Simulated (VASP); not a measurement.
Runs of VASP 6.6.1 on HfSnO4. The structure is that of space group Cmmm (No. 65), or close to it. The cells are those of the table. 

| level | cell | k mesh | smearing | gap on the mesh (eV) | pressure (GPa) | largest force (eV/Å) |
| --- | --- | --- | --- | --- | --- | --- |
| PBE | a = 4.960, b = 3.357, c = 5.042 Å, 6 atoms | 4 × 6 × 4 | gaussian 0.1 eV | 1.42 | -16.5 | 0.68 |
| PBEsol | a = 4.868, b = 4.868, c = 3.228 Å, angles 90.0, 90.0, 90.4°, 6 atoms | 6 × 6 × 8 | gaussian 0.02 eV | (a) | -7.0 | 0.31 |
| PBE | a = 4.868, b = 3.227, c = 4.868 Å, angles 90.0, 90.4, 90.0°, 6 atoms | 4 × 6 × 4 | gaussian 0.1 eV | 2.14 | -1.1 | 0.22 |
| PBE | a = 4.868, b = 4.868, c = 3.228 Å, angles 90.0, 90.0, 90.4°, 6 atoms | 6 × 6 × 8 | gaussian 0.02 eV | (b) | -1.1 | 0.22 |

Alike in all rows: task single point; potentials or basis VASP PAW PBE potentials, release 64 (Hf_pv, Sn_d, O); no spin polarisation; cutoff (eV) 520.

Problem. Fill in the values left out.

Solution. (a) 2.03; (b) 2.13.

Caveats: spin-orbit coupling is left out, which moves the levels of the heavy elements; the PAW data sets were made with another functional, which shifts forces and pressure a little (some runs).

A k mesh can miss the band edges, and the runs leave out spin-orbit coupling on Hf, Sn.

Wall-clock times with 6 atoms in the input: PBEsol single point, 53 s; PBE single point (3 runs), 35 to 58 s each. They ran on one MPI rank of Intel Xeon 6975P-C (Granite Rapids). Launch command: `mpirun -np 1 vasp_std > vasp.out`. This isn't a like-for-like benchmark. The hosts were shared with other jobs, which can slow a run.
